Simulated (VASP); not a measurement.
A run of VASP 6.6.1:

Contents of INCAR:

```
ALGO = Normal ; DIPOL = 0.5 0.5 0.681
EDIFF = 1E-6 ; ENCUT = 400
GGA = CA ; GGA_COMPAT = False
IDIPOL = 3 ; ISIF = 2
ISMEAR = 1 ; LASPH = True
LCHARG = False ; LDIPOL = True
LREAL = False ; LWAVE = False
NBANDS = 14 ; NELM = 120
NELMDL = -8 ; PREC = Accurate
SIGMA = 0.1
```

KPOINTS

```
k-points
0
Gamma
  12 12 1
```

The input POSCAR:

```
Al
1.0
    2.7629502316      0.0000000000      0.0000000000
    0.0000000000      2.7629502316      0.0000000000
    0.0000000000      0.0000000000     25.5864419664
Al
4
Direct
    0.0000000000      0.0000000000      0.5613446241
    0.5000000000      0.5000000000      0.6411624582
    0.0000000000      0.0000000000      0.7209568575
    0.5000000000      0.5000000000      0.8001980459
```

Potentials or basis: VASP PAW LDA potentials, release 64 (Al).

Command:

```bash
$ cat potpaw_LDA.64/Al/POTCAR > POTCAR
$ mpirun -np 1 vasp_std > vasp.out
```

Hardware: 1 thread of Intel Xeon 8481C, on a shared host.

How long does it take, and how much memory?

Run time: 120 s on 1 thread of Intel Xeon 8481C (shared host), peak memory 0.2 GiB. Counts: scf iterations 28, k points 28.
